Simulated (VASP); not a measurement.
# I (Fm-3m) in VASP: notebook

I is run at these levels: PBEsol; tasks: single point, relaxation of cell and atoms.

Everything below comes from runs of VASP 6.6.1. Logs are shortened: lines on timing, memory, paths and dates and some standing lists are left out, and cuts for length are marked.

## Step 1: The cell of the first run

The structure is cubic, space group Fm-3m (No. 225). The conventional cell has a = 4.022 Å, b = 4.022 Å, c = 4.022 Å, α = 90.00°, β = 90.00°, γ = 90.00°. I (site symmetry m-3m) has 12 I at 2.84 Å within 3.7 Å.

## Step 2: Single point, PBEsol

INCAR reads:

```
SYSTEM = I
  PREC = Accurate
  ENCUT = 500
  EDIFF = 1E-6
  ISMEAR = -1
  SIGMA = 0.1
  LREAL = .FALSE.
  LASPH = .TRUE.
  NELM = 120
  ALGO = Normal
  ISIF = 2
  LWAVE = .FALSE.
  LCHARG = .FALSE.
  GGA = PS
  NBANDS = 10
  GGA_COMPAT = .FALSE.
```

KPOINTS reads:

```
Automatic mesh
0
G
  16 16 16
  0 0 0
```

POSCAR reads:

```
I
1.0
    0.0000000000      2.0112200839      2.0112200839
    2.0112200839      0.0000000000      2.0112200839
    2.0112200839      2.0112200839      0.0000000000
I
1
Direct
    0.0000000000      0.0000000000      0.0000000000
```

Potentials or basis: VASP PAW PBE potentials, release 64 (I).

Launch:

```sh
$ cat potpaw_PBE.64/I/POTCAR > POTCAR
$ mpirun -np 1 vasp_std > vasp.out
```

OUTCAR:

```text
SYSTEM = I
   PREC = Accurate
   ENCUT = 500
   EDIFF = 1E-6
   ISMEAR = -1
   LREAL = .FALSE.
   LASPH = .TRUE.
   NELM = 120
   ISIF = 2
   GGA = PS

 ion  position               nearest neighbor table
   1  0.000  0.000  0.000-

  LATTYP: Found a face centered cubic cell.
 ALAT       =     4.0224401678

  Lattice vectors:

 A1 = (   0.0000000000,   2.0112200839,   2.0112200839)
 A2 = (   2.0112200839,   0.0000000000,   2.0112200839)
 A3 = (   2.0112200839,   2.0112200839,   0.0000000000)

Analysis of symmetry for initial positions (statically):
=====================================================================
 Subroutine PRICEL returns:
 Original cell was already a primitive cell.

 Routine SETGRP: Setting up the symmetry group for a
 face centered cubic supercell.

 Subroutine GETGRP returns: Found 48 space group operations
 (whereof 48 operations were pure point group operations)
 out of a pool of 48 trial point group operations.

The static configuration has the point symmetry O_h .

Analysis of symmetry for dynamics (positions and initial velocities):
=====================================================================
 Subroutine PRICEL returns:
 Original cell was already a primitive cell.

 Routine SETGRP: Setting up the symmetry group for a
 face centered cubic supercell.

 Subroutine GETGRP returns: Found 48 space group operations
 (whereof 48 operations were pure point group operations)
 out of a pool of 48 trial point group operations.

The dynamic configuration has the point symmetry O_h .

 Subroutine INISYM returns: Found 48 space group operations
 (whereof 48 operations are pure point group operations),
 and found     1 'primitive' translations

----------------------------------------------------------------------------------------

                                     Primitive cell

  volume of cell :      16.2708

  direct lattice vectors                    reciprocal lattice vectors
     0.000000000  2.011220084  2.011220084    -0.248605314  0.248605314  0.248605314
     2.011220084  0.000000000  2.011220084     0.248605314 -0.248605314  0.248605314
     2.011220084  2.011220084  0.000000000     0.248605314  0.248605314 -0.248605314

  length of vectors
     2.844294720  2.844294720  2.844294720     0.430597034  0.430597034  0.430597034

  position of ions in fractional coordinates (direct lattice)
     0.000000000  0.000000000  0.000000000

  ion indices of the primitive-cell ions
   primitive index   ion index
                 1           1

----------------------------------------------------------------------------------------

 KPOINTS: Automatic mesh

Automatic generation of k-mesh.
 Grid dimensions read from file:
 generate k-points for:   16   16   16

 Generating k-lattice:

  Cartesian coordinates                     Fractional coordinates (reciprocal lattice)
    -0.015537832  0.015537832  0.015537832     0.062500000  0.000000000  0.000000000
     0.015537832 -0.015537832  0.015537832     0.000000000  0.062500000  0.000000000
     0.015537832  0.015537832 -0.015537832     0.000000000  0.000000000  0.062500000

  Length of vectors
     0.026912315  0.026912315  0.026912315

  Shift w.r.t. Gamma in fractional coordinates (k-lattice)
     0.000000000  0.000000000  0.000000000

 Subroutine IBZKPT returns following result:
 ===========================================

 Found    145 irreducible k-points:

 Following reciprocal coordinates:
            Coordinates               Weight
  0.000000  0.000000  0.000000      1.000000
  0.062500  0.000000  0.000000      8.000000
  0.125000  0.000000  0.000000      8.000000
  0.187500  0.000000  0.000000      8.000000
  0.250000  0.000000  0.000000      8.000000
  0.312500  0.000000  0.000000      8.000000
[... 16 lines left out ...]
 -0.125000  0.062500  0.000000     24.000000
 -0.062500  0.062500  0.000000     12.000000
 [... further k-points ...]
   k-points           NKPTS =    145   k-points in BZ     NKDIM =    145   number of bands    NBANDS=     10
   number of dos      NEDOS =    301   number of ions     NIONS =      1
   total plane-waves  NPLWV =  13824
   dimension x,y,z NGX =    24 NGY =   24 NGZ =   24
   dimension x,y,z NGXF=    48 NGYF=   48 NGZF=   48
   ions per type =               1
   NGX,Y,Z   is equivalent  to a cutoff of  14.03, 14.03, 14.03 a.u.
   NGXF,Y,Z  is equivalent  to a cutoff of  28.06, 28.06, 28.06 a.u.
 SYSTEM =  I
   PREC   = accura    normal or accurate (medium, high low for compatibility)
   ISTART =      0    job   : 0-new  1-cont  2-samecut
   ICHARG =      2    charge: 1-file 2-atom 10-const
   ISPIN  =      1    spin polarized calculation?
   LNONCOLLINEAR =      F non collinear calculations
   LSORBIT =      F    spin-orbit coupling
   LASPH  =      T    aspherical Exc in radial PAW
   ENCUT  =  500.0 eV  36.75 Ry    6.06 a.u.   5.19  5.19  5.19*2*pi/ulx,y,z
   NELM   =    120;   NELMIN=  2; NELMDL= -5     # of ELM steps
   EDIFF  = 0.1E-05   stopping-criterion for ELM
   LREAL  =      F    real-space projection
   EDIFFG = 0.1E-04   stopping-criterion for IOM
   NSW    =      0    number of steps for IOM
   IBRION =     -1    ionic relax: 0-MD 1-quasi-New 2-CG
   NFREE  =      0    steps in history (QN), initial steepest desc. (CG)
   ISIF   =      2    stress and relaxation
   ISYM   =      2    0-nonsym 1-usesym 2-fastsym
   POTIM  = 0.5000    time-step for ionic-motion
   TEBEG  =    0.0;   TEEND  =   0.0 temperature during run
   PSTRESS=    0.0 pullay stress
   NELECT =       7.0000    total number of electrons
   NUPDOWN=      -1.0000    fix difference up-down
   EMIN   =  10.00;   EMAX   =-10.00  energy-range for DOS
   EFERMI =   0.00;   METHOD = LEGACY
   ISMEAR =    -1;   SIGMA  =   0.10  broadening in eV -4-tet -1-fermi 0-gaus
   EFERMI_NEDOS =   21; number of points for ismear=-14 and -15
   IALGO  =     38    algorithm
   IMIX   =      4    mixing-type and parameters
     AMIX     =   0.40;   BMIX     =  1.00
     AMIX_MAG =   1.60;   BMIX_MAG =  1.00
  volume/ion in A,a.u.               =      16.27       109.80
  Fermi-wavevector in a.u.,A,eV,Ry     =   1.235866  2.335447 20.781046  1.527364
  Thomas-Fermi vector in A             =   2.370498
   LORBIT       =      0    0 simple, 1 ext, 2 COOP (PROOUT), +10 PAW based schemes
   GGA     = PS    functional components
   LHFCALC =     F    Hartree Fock is set to
   AEXX    =    0.0000 exact exchange contribution
   IVDW    =     0    specifies the selected vdW correction
   LEPSILON=     F    determine dielectric tensor
   LRPA    =     F    only Hartree local field effects (RPA)
 non-spin polarized calculation
  energy-cutoff  :      500.00
  volume of cell :       16.27
 maximum number of plane-waves:       428
 NGX is ok and might be reduce to    24

 number of electron       7.0000000 magnetization

 Free energy of the ion-electron system (eV)
  ---------------------------------------------------
  ext. energy  EPLUGINS =         0.00000000
  ---------------------------------------------------
  free energy    TOTEN  =         1.66915078 eV

  energy without entropy =        1.68176740  energy(sigma->0) =        1.67545909

 E-fermi :  18.3469     XC(G=0): -12.9285

 val. band max:       18.3123174518   @ k =  -0.3125   0.2500   0.0000
 cond. band min:      18.3846243146   @ k =   0.2500   0.1250   0.0625
 fundamental gap:      0.0723068628
 Fermi energy:        18.3469183943

 k-point     1 :       0.0000    0.0000    0.0000
  band No.  band energies     occupation
      1      -3.5826      2.00000
      2      22.3794      0.00000
      3      22.3794      0.00000
      4      22.3794      0.00000
      5      26.7880      0.00000
      6      27.7017      0.00000
      7      27.7017      0.00000
      8      27.7017      0.00000
      9      33.0741      0.00000
     10      33.8714      0.00000

 k-point     2 :       0.0625    0.0000    0.0000
  band No.  band energies     occupation
      1      -3.4697      2.00000
      2      21.2006      0.00000
      3      22.1961      0.00000
      4      22.1961      0.00000
      5      26.0461      0.00000
      6      27.9937      0.00000
      7      27.9937      0.00000
      8      29.4141      0.00000
      9      32.6652      0.00000
     10      32.7002      0.00000

 k-point     3 :       0.1250    0.0000    0.0000
  band No.  band energies     occupation
      1      -3.1314      2.00000
      2      18.7382      0.03917
      3      21.7510      0.00000
      4      21.7510      0.00000
      5      25.6911      0.00000
      6      28.6956      0.00000
      7      28.6956      0.00000
      8      31.3488      0.00000
      9      31.3488      0.00000
     10      31.4980      0.00000

 k-point     4 :       0.1875    0.0000    0.0000
  band No.  band energies     occupation
      1      -2.5693      2.00000
      2      16.0186      2.00000
      3      21.2164      0.00000
      4      21.2164      0.00000
      5      25.5358      0.00000
      6      29.0294      0.00000
      7      29.0294      0.00000
      8      30.6694      0.00000
      9      30.9283      0.00000
     10      30.9283      0.00000
[... 222 lines left out ...]
 k-point    22 :      -0.1875    0.0625    0.0000
  band No.  band energies     occupation
      1      -2.2330      2.00000
      2      15.1839      2.00000
      3      19.3343      0.00010
      4      21.8261      0.00000
      5      25.9987      0.00000
      6      28.1865      0.00000
      7      28.5470      0.00000
      8      30.0999      0.00000
      9      30.8336      0.00000
     10      32.5538      0.00000

 k-point    23 :      -0.1250    0.0625    0.0000
  band No.  band energies     occupation
      1      -2.8687      2.00000
      2      17.8722      1.98279
      3      19.9202      0.00000
      4      22.2966      0.00000
      5      25.9334      0.00000
      6      28.2571      0.00000
      7      29.5446      0.00000
      8      30.0159      0.00000
      9      30.1713      0.00000
     10      32.7915      0.00000

 k-point    24 :      -0.0625    0.0625    0.0000
  band No.  band energies     occupation
      1      -3.2817      2.00000
      2      20.2504      0.00000
      3      20.7877      0.00000
      4      22.4579      0.00000
      5      25.8542      0.00000
      6      27.8805      0.00000
      7      28.9609      0.00000
      8      30.8650      0.00000
      9      31.1557      0.00000
     10      31.3449      0.00000

 [... further k-points ...]

------------------------ aborting loop because EDIFF is reached ----------------------------------------

  FORCE on cell =-STRESS in cart. coord.  units (eV):
  Direction    XX          YY          ZZ          XY          YZ          ZX
  --------------------------------------------------------------------------------------
  -------------------------------------------------------------------------------------
  Total       12.2234123     12.2234123     12.2234123     -0.0000000     -0.0000000     -0.0000000
  in kB     1203.6334715   1203.6334715   1203.6334715     -0.0000000     -0.0000000     -0.0000000
  external PRESSURE =    1203.6334715 kB  Pullay stress =       0.0000000 kB

 VOLUME and BASIS-vectors are now :
 -----------------------------------------------------------------------------
  energy-cutoff  :      500.00
  volume of cell :       16.27
      direct lattice vectors                 reciprocal lattice vectors
     0.000000000  2.011220084  2.011220084    -0.248605314  0.248605314  0.248605314
     2.011220084  0.000000000  2.011220084     0.248605314 -0.248605314  0.248605314
     2.011220084  2.011220084  0.000000000     0.248605314  0.248605314 -0.248605314

 POSITION                                       TOTAL-FORCE (eV/Angst)
 -----------------------------------------------------------------------------------
      0.00000      0.00000      0.00000         0.000000      0.000000      0.000000
 -----------------------------------------------------------------------------------
    total drift:                                0.000000     -0.000000      0.000000

  FREE ENERGIE OF THE ION-ELECTRON SYSTEM (eV)
  ---------------------------------------------------
  free  energy   TOTEN  =         1.6691507848 eV

  energy  without entropy=        1.6817673977  energy(sigma->0) =        1.67545909
```

Wall time 13 s (1 thread of Intel Xeon 8481C, shared host); peak memory 0.15 GiB.

What came out:

```
Free energy            : 1.6692 eV
Pressure               : 120.4 GPa
Band gap on the k mesh : zero (an odd number of electrons rules out a gap without spin polarisation)
```

Caveat: the cell stands under pressure; the PAW data sets were made with another functional, which shifts forces and pressure a little; spin-orbit coupling is left out, which moves the levels of the heavy elements; an odd number of electrons without spin polarisation forces a metal; a magnetic or distorted state may lie lower.

## Step 3: Single point, PBEsol

This run uses another cell than the first one, of 31.97 Å³/atom.

INCAR reads:

```
ALGO = Normal
EDIFF = 1E-6
ENCUT = 500
GGA = PS
GGA_COMPAT = F
ISIF = 2
ISMEAR = -1
LASPH = T
LCHARG = T
LELF = T
LREAL = F
LVHAR = T
LWAVE = F
NBANDS = 10
NELM = 120
PREC = Accurate
SIGMA = 0.1
```

KPOINTS reads:

```
k-points
0
Gamma
  13 13 13
```

POSCAR reads:

```
I
1.0
    0.0000000000      2.5189267875      2.5189267875
    2.5189267875      0.0000000000      2.5189267875
    2.5189267875      2.5189267875      0.0000000000
I
1
Direct
    0.0000000000      0.0000000000      0.0000000000
```

Potentials or basis: VASP PAW PBE potentials, release 64 (I).

Launch:

```sh
$ cat potpaw_PBE.64/I/POTCAR > POTCAR
$ mpirun -np 1 vasp_std > vasp.out
```

Run time: 24 s. Hardware: 1 thread of Intel Xeon (Emerald Rapids), shared host; peak memory 0.17 GiB.

The run converged. Its results:

| Quantity | Value |
| --- | --- |
| Free energy | -1.4042 eV |
| Pressure | 0.0 GPa |
| Band gap on the k mesh | zero (an odd number of electrons rules out a gap without spin polarisation) |

Levels at points of the mesh, in eV from the Fermi level:
```csv
k point,band 1,band 2,band 3,band 4,band 5,band 6,band 7,band 8
"(0.00, 0.00, 0.00)",-14.06,1.20,1.20,1.20,7.56,9.59,9.59,9.59
```

Caveat: the PAW data sets were made with another functional, which shifts forces and pressure a little; spin-orbit coupling is left out, which moves the levels of the heavy elements; an odd number of electrons without spin polarisation forces a metal; a magnetic or distorted state may lie lower.

## Step 4: Single point, PBEsol

INCAR reads:

```
ALGO = Normal ; EDIFF = 1E-6
ENCUT = 500 ; GGA = PS
GGA_COMPAT = False ; ISIF = 2
ISMEAR = -1 ; LASPH = True
LCHARG = False ; LREAL = False
LWAVE = False ; NBANDS = 10
NELM = 120 ; PREC = Accurate
SIGMA = 0.1
```

KPOINTS reads:

```
k-points
0
Gamma
  16 16 16
```

POSCAR reads:

```
I
1.0
    0.0000000000      2.0113193218      2.0113193218
    2.0113193218      0.0000000000      2.0113193218
    2.0113193218      2.0113193218      0.0000000000
I
1
Direct
    0.0000000000      0.0000000000      0.0000000000
```

Launch:

```sh
$ cat potpaw_PBE.64/I/POTCAR > POTCAR
$ mpirun -np 1 vasp_std > vasp.out
```

Wall time 14 s (1 thread of Intel Xeon (Emerald Rapids), shared host); peak memory 0.15 GiB.

It converged, with:

```
Free energy            : 1.6673 eV
Pressure               : 120.3 GPa
Band gap on the k mesh : zero (an odd number of electrons rules out a gap without spin polarisation)
```

Levels at points of the mesh, in eV from the Fermi level:
| k point | band 2 | band 3 | band 4 | band 5 | band 6 | band 7 |
| --- | --- | --- | --- | --- | --- | --- |
| (0.00, 0.00, 0.00) | 4.03 | 4.03 | 4.03 | 8.44 | 9.35 | 9.35 |
| (0.50, 0.00, 0.00) | -12.60 | 1.32 | 1.32 | 7.96 | 8.05 | 8.11 |
| (0.50, 0.50, 0.00) | -11.34 | -3.65 | -3.65 | 1.67 | 1.78 | 20.24 |

Caveat: the cell stands under pressure; the PAW data sets were made with another functional, which shifts forces and pressure a little; spin-orbit coupling is left out, which moves the levels of the heavy elements; an odd number of electrons without spin polarisation forces a metal; a magnetic or distorted state may lie lower.

(Continued in part 2 of 2.)

The gap in the log of VASP goes by the Fermi energy; the results here count the filled bands.